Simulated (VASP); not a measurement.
# MoS (I4/mmm) in VASP: single point with r2SCAN

Aim: the single point of MoS with r2SCAN.

All numbers are computed with VASP 6.6.1; they aren't measurements. Logs are shortened: lines on timing, memory, paths and dates and some standing lists are left out, and cuts for length are marked.

## Step 1: The cell of the first run

It takes space group I4/mmm (No. 139, tetragonal). Conventional cell: a = 3.659 Å, b = 3.659 Å, c = 5.153 Å, α = 90.00°, β = 90.00°, γ = 90.00°. Mo (site symmetry 4/mmm) has 6 S at 2.58 to 2.59 Å within 3.4 Å. Within 3.4 Å of S (site symmetry 4/mmm) lie 6 Mo at 2.58 to 2.59 Å.

## Step 2: Single point, r2SCAN, collinear spin (17.25 Å³/atom)

Input file POSCAR:

```
MoS
1.0
    0.0000000000      2.5873139140      2.5873139139
    5.1532749997      2.5873139140      2.5873139139
    5.1532749997      5.1746278279     -0.0000000002
Mo S
2 2
Direct
    0.5000000000      0.5000000000      0.0000000000
    0.5000000000      0.5000000000      0.5000000000
    0.0000000000      0.0000000000      0.0000000000
    0.0000000000      0.0000000000      0.5000000000
```

Input file INCAR.step1:

```
PREC = Accurate
ENCUT = 520
ISMEAR = 0
SIGMA = 0.05
LREAL = F
LASPH = T
NELM = 150
ISPIN = 2
MAGMOM = 2.28 -2.28 0 0
LMAXMIX = 4
NBANDS = 32
GGA = PE
ALGO = Normal
EDIFF = 1E-4
LWAVE = T
LCHARG = F
```

Input file INCAR.step2:

```
PREC = Accurate
ENCUT = 520
EDIFF = 1E-6
ISMEAR = 0
SIGMA = 0.05
LREAL = F
LASPH = T
NELM = 150
ALGO = Normal
ISIF = 2
LWAVE = F
LCHARG = T
ISPIN = 2
MAGMOM = 2.28 -2.28 0 0
LORBIT = 11
LMAXMIX = 4
METAGGA = R2SCAN
LMIXTAU = T
LELF = T
LVHAR = T
NBANDS = 32
ISTART = 1
```

Input file KPOINTS:

```
regular mesh
0
Gamma
  12 12 6
```

Potentials or basis: VASP PAW PBE potentials, release 64 (Mo_sv, S).

Command:

```sh
$ cat potpaw_PBE.64/Mo_sv/POTCAR potpaw_PBE.64/S/POTCAR > POTCAR
$ cp INCAR.step1 INCAR
$ mpirun -np 1 vasp_std > vasp.out
$ cp INCAR.step2 INCAR
$ mpirun -np 1 vasp_std > vasp.out
```

OUTCAR:

```text
PREC = Accurate
   ENCUT = 520
   EDIFF = 1E-6
   ISMEAR = 0
   LREAL = F
   LASPH = T
   NELM = 150
   ISIF = 2
   ISPIN = 2
   LORBIT = 11
   METAGGA = R2SCAN
   ISTART = 1

 ion  position               nearest neighbor table
   1  0.500  0.500  0.000-   3 2.58   3 2.58   4 2.59   4 2.59   4 2.59   4 2.59
   2  0.500  0.500  0.500-   4 2.58   4 2.58   3 2.59   3 2.59   3 2.59   3 2.59
   3  0.000  0.000  0.000-   1 2.58   1 2.58   2 2.59   2 2.59   2 2.59   2 2.59
   4  0.000  0.000  0.500-   2 2.58   2 2.58   1 2.59   1 2.59   1 2.59   1 2.59

  LATTYP: Found a simple tetragonal cell.
 ALAT       =     3.6590144272
 C/A-ratio  =     1.4083778849

  Lattice vectors:

 A1 = (   0.0000000000,  -2.5873139140,  -2.5873139139)
 A2 = (   0.0000000000,   2.5873139139,  -2.5873139141)
 A3 = (   5.1532749997,   0.0000000000,   0.0000000000)

Analysis of symmetry for initial positions (statically):
=====================================================================
 Subroutine PRICEL returns following result:

  LATTYP: Found a body centered tetragonal cell.
 ALAT       =     3.6590144273
 C/A-ratio  =     1.4083778848
[... 12 lines left out ...]
 Subroutine GETGRP returns: Found 16 space group operations
 (whereof 16 operations were pure point group operations)
 out of a pool of 16 trial point group operations.

The static configuration has the point symmetry D_4h.

Analysis of symmetry for dynamics (positions and initial velocities):
=====================================================================
 Subroutine PRICEL returns following result:

  LATTYP: Found a body centered tetragonal cell.
 ALAT       =     3.6590144273
 C/A-ratio  =     1.4083778848
[... 12 lines left out ...]
 Subroutine GETGRP returns: Found 16 space group operations
 (whereof 16 operations were pure point group operations)
 out of a pool of 16 trial point group operations.

The dynamic configuration has the point symmetry D_4h.

Analysis of structural, dynamic, and magnetic symmetry:
=====================================================================
 Subroutine PRICEL returns following result:

  LATTYP: Found a body centered tetragonal cell.
 ALAT       =     3.6590144273
 C/A-ratio  =     1.4083778848
[... 12 lines left out ...]
 Subroutine GETGRP returns: Found 16 space group operations
 (whereof 16 operations were pure point group operations)
 out of a pool of 16 trial point group operations.

The overall configuration has the point symmetry D_4h.

 Subroutine INISYM returns: Found 16 space group operations
 (whereof 16 operations are pure point group operations),
 and found     2 'primitive' translations

----------------------------------------------------------------------------------------

                                     Primitive cell

  volume of cell :      34.4970

  direct lattice vectors                    reciprocal lattice vectors
    -2.576637500 -0.000000000 -2.587313914    -0.194051356  0.193250613 -0.193250613
    -2.576637500  0.000000000  2.587313914    -0.194051356  0.193250613  0.193250613
     2.576637500  2.587313914 -0.000000000     0.000000000  0.386501226 -0.000000000

  length of vectors
     3.651472867  3.651472867  3.651472867     0.335182827  0.335182827  0.386501226

  position of ions in fractional coordinates (direct lattice)
     0.500000000  0.500000000  1.000000000
     0.000000000  0.000000000  0.000000000

  ion indices of the primitive-cell ions
   primitive index   ion index
                 1           1
                 2           3

----------------------------------------------------------------------------------------

 KPOINTS: regular mesh

Automatic generation of k-mesh.
 Grid dimensions read from file:
 generate k-points for:   12   12    6

 Generating k-lattice:

  Cartesian coordinates                     Fractional coordinates (reciprocal lattice)
    -0.016170946  0.016104218  0.016104218     0.083333333  0.000000000 -0.000000000
     0.016170946 -0.016104218  0.016104218     0.000000000  0.083333333 -0.000000000
     0.000000000  0.032208436 -0.032208436     0.000000000  0.000000000  0.166666667

  Length of vectors
     0.027931902  0.027931902  0.045549606

  Shift w.r.t. Gamma in fractional coordinates (k-lattice)
     0.000000000  0.000000000  0.000000000

 Subroutine IBZKPT returns following result:
 ===========================================

 Found    100 irreducible k-points:

 Following reciprocal coordinates:
            Coordinates               Weight
  0.000000  0.000000  0.000000      1.000000
  0.083333  0.000000  0.000000      8.000000
  0.166667  0.000000  0.000000      8.000000
  0.250000  0.000000  0.000000      8.000000
  0.333333  0.000000  0.000000      8.000000
  0.416667  0.000000  0.000000      8.000000
[... 16 lines left out ...]
  0.500000  0.166667  0.000000      8.000000
 -0.416667  0.166667 -0.000000     16.000000
 [... further k-points ...]
   k-points           NKPTS =    100   k-points in BZ     NKDIM =    100   number of bands    NBANDS=     32
   number of dos      NEDOS =    301   number of ions     NIONS =      4
   total plane-waves  NPLWV =  72576
   dimension x,y,z NGX =    28 NGY =   48 NGZ =   54
   dimension x,y,z NGXF=    56 NGYF=   96 NGZF=  108
   ions per type =               2   2
   NGX,Y,Z   is equivalent  to a cutoff of  12.72, 12.63, 12.29 a.u.
   NGXF,Y,Z  is equivalent  to a cutoff of  25.44, 25.25, 24.59 a.u.
 SYSTEM =  unknown system
   PREC   = accura    normal or accurate (medium, high low for compatibility)
   ISTART =      1    job   : 0-new  1-cont  2-samecut
   ICHARG =      0    charge: 1-file 2-atom 10-const
   ISPIN  =      2    spin polarized calculation?
   LNONCOLLINEAR =      F non collinear calculations
   LSORBIT =      F    spin-orbit coupling
   LASPH  =      T    aspherical Exc in radial PAW
   ENCUT  =  520.0 eV  38.22 Ry    6.18 a.u.   6.80 11.75 13.58*2*pi/ulx,y,z
   NELM   =    150;   NELMIN=  2; NELMDL=  0     # of ELM steps
   EDIFF  = 0.1E-05   stopping-criterion for ELM
   LREAL  =      F    real-space projection
   EDIFFG = 0.1E-04   stopping-criterion for IOM
   NSW    =      0    number of steps for IOM
   IBRION =     -1    ionic relax: 0-MD 1-quasi-New 2-CG
   NFREE  =      0    steps in history (QN), initial steepest desc. (CG)
   ISIF   =      2    stress and relaxation
   ISYM   =      2    0-nonsym 1-usesym 2-fastsym
   POTIM  = 0.5000    time-step for ionic-motion
   TEBEG  =    0.0;   TEEND  =   0.0 temperature during run
   PSTRESS=    0.0 pullay stress
   NELECT =      40.0000    total number of electrons
   NUPDOWN=      -1.0000    fix difference up-down
   EMIN   =  10.00;   EMAX   =-10.00  energy-range for DOS
   EFERMI =   0.00;   METHOD = LEGACY
   ISMEAR =     0;   SIGMA  =   0.05  broadening in eV -4-tet -1-fermi 0-gaus
   EFERMI_NEDOS =   21; number of points for ismear=-14 and -15
   IALGO  =     38    algorithm
   IMIX   =      4    mixing-type and parameters
     AMIX     =   0.40;   BMIX     =  1.00
     AMIX_MAG =   1.60;   BMIX_MAG =  1.00
  volume/ion in A,a.u.               =      17.25       116.40
  Fermi-wavevector in a.u.,A,eV,Ry     =   1.365079  2.579624 25.353633  1.863439
  Thomas-Fermi vector in A             =   2.491338
   LORBIT       =     11    0 simple, 1 ext, 2 COOP (PROOUT), +10 PAW based schemes
   METAGGA = R2SCAN    functional components
   LHFCALC =     F    Hartree Fock is set to
   AEXX    =    0.0000 exact exchange contribution
   IVDW    =     0    specifies the selected vdW correction
   LEPSILON=     F    determine dielectric tensor
   LRPA    =     F    only Hartree local field effects (RPA)
 spin polarized calculation
 Gauss-broadening in eV      SIGMA  =   0.05
  energy-cutoff  :      520.00
  volume of cell :       68.99
 maximum number of plane-waves:      1888
   NGX = 13   NGY = 23   NGZ = 27

 number of electron      39.9999999 magnetization      -0.0000000

 number of electron      39.9999999 magnetization       0.0000000

 Free energy of the ion-electron system (eV)
  ---------------------------------------------------
  ext. energy  EPLUGINS =         0.00000000
  ---------------------------------------------------
  free energy    TOTEN  =       -68.22784558 eV

  energy without entropy =      -68.22620259  energy(sigma->0) =      -68.22702409

 E-fermi :  10.0775     XC(G=0): -12.2233

 val. band max:       10.0517959614   @ k =   0.5000  -0.1667   0.3333
 cond. band min:      10.0960489663   @ k =   0.5000   0.3333   0.3333
 fundamental gap:      0.0442530049
 Fermi energy:        10.0775401924

 spin component 1

 k-point     1 :       0.0000    0.0000    0.0000
  band No.  band energies     occupation
      1     -54.3208      1.00000
      2     -52.2181      1.00000
      3     -27.9706      1.00000
      4     -27.7973      1.00000
      5     -27.7973      1.00000
      6     -25.5184      1.00000
[... 829 lines left out ...]
     31      17.7723      0.00000
     32      17.9804      0.00000

 [... further k-points ...]

 spin component 2

 k-point     1 :       0.0000    0.0000    0.0000
  band No.  band energies     occupation
      1     -54.3208      1.00000
      2     -52.2181      1.00000
      3     -27.9706      1.00000
      4     -27.7973      1.00000
      5     -27.7973      1.00000
      6     -25.5184      1.00000
[... 829 lines left out ...]
     31      17.7723      0.00000
     32      17.9804      0.00000

 [... further k-points ...]

------------------------ aborting loop because EDIFF is reached ----------------------------------------

  FORCE on cell =-STRESS in cart. coord.  units (eV):
  Direction    XX          YY          ZZ          XY          YZ          ZX
  --------------------------------------------------------------------------------------
  -------------------------------------------------------------------------------------
  Total       -1.4481742     -1.3909603     -1.3909603      0.0000000      0.0000000      0.0000000
  in kB      -33.6294536    -32.3008361    -32.3008361      0.0000000      0.0000000      0.0000000
  external PRESSURE =     -32.7437086 kB  Pullay stress =       0.0000000 kB

 VOLUME and BASIS-vectors are now :
 -----------------------------------------------------------------------------
  energy-cutoff  :      520.00
  volume of cell :       68.99
      direct lattice vectors                 reciprocal lattice vectors
     0.000000000  2.587313914  2.587313914    -0.194051356  0.193250613  0.193250613
     5.153275000  2.587313914  2.587313914     0.194051356 -0.193250613  0.193250613
     5.153275000  5.174627828 -0.000000000     0.000000000  0.193250613 -0.193250613

 POSITION                                       TOTAL-FORCE (eV/Angst)
 -----------------------------------------------------------------------------------
      2.57664      2.58731      2.58731         0.000000     -0.000000      0.000000
      5.15327      5.17463      2.58731         0.000000      0.000000     -0.000000
      0.00000      0.00000      0.00000        -0.000000     -0.000000     -0.000000
      2.57664      2.58731     -0.00000        -0.000000     -0.000000     -0.000000
 -----------------------------------------------------------------------------------
    total drift:                                0.000000      0.000000      0.000000

  FREE ENERGIE OF THE ION-ELECTRON SYSTEM (eV)
  ---------------------------------------------------
  free  energy   TOTEN  =       -68.2278455834 eV

  energy  without entropy=      -68.2262025920  energy(sigma->0) =      -68.22702409

 total charge

# of ion       s       p       d       tot
------------------------------------------
    1        2.193   6.088   3.933  12.214
    2        2.193   6.088   3.933  12.214
    3        1.301   2.434   0.000   3.735
    4        1.301   2.434   0.000   3.735
--------------------------------------------------
tot          6.989  17.043   7.866  31.898

 magnetization (x)

# of ion       s       p       d       tot
------------------------------------------
    1        0.036   0.022   2.480   2.538
    2       -0.036  -0.022  -2.480  -2.538
    3       -0.005  -0.009   0.000  -0.014
    4        0.005   0.009   0.000   0.014
--------------------------------------------------
tot          0.000   0.000   0.000   0.000
```

Run time: 1.6 h. Hardware: 1 thread of Oxide Virtual Turin-like, shared host; peak memory 0.52 GiB.

What came out:

```
Free energy                                           : -68.2278 eV
Pressure                                              : -3.3 GPa
Band gap on the k mesh                                : zero (filled and empty bands overlap)
Net moment                                            : 0.00 μB per cell
Site moments                                          : Mo +2.54, -2.54; S -0.01, +0.01 μB
Valence electrons inside the program's atomic spheres : Mo 12.21; S 3.73
```

Stress tensor (GPa, compression positive):
```
-3.36  0.00  0.00
 0.00 -3.23  0.00
 0.00  0.00 -3.23
```

Caveat: the cell stands under tension; the PAW data sets were made with another functional, which shifts forces and pressure a little.

The gap in the log of VASP goes by the Fermi energy; the results here count the filled bands.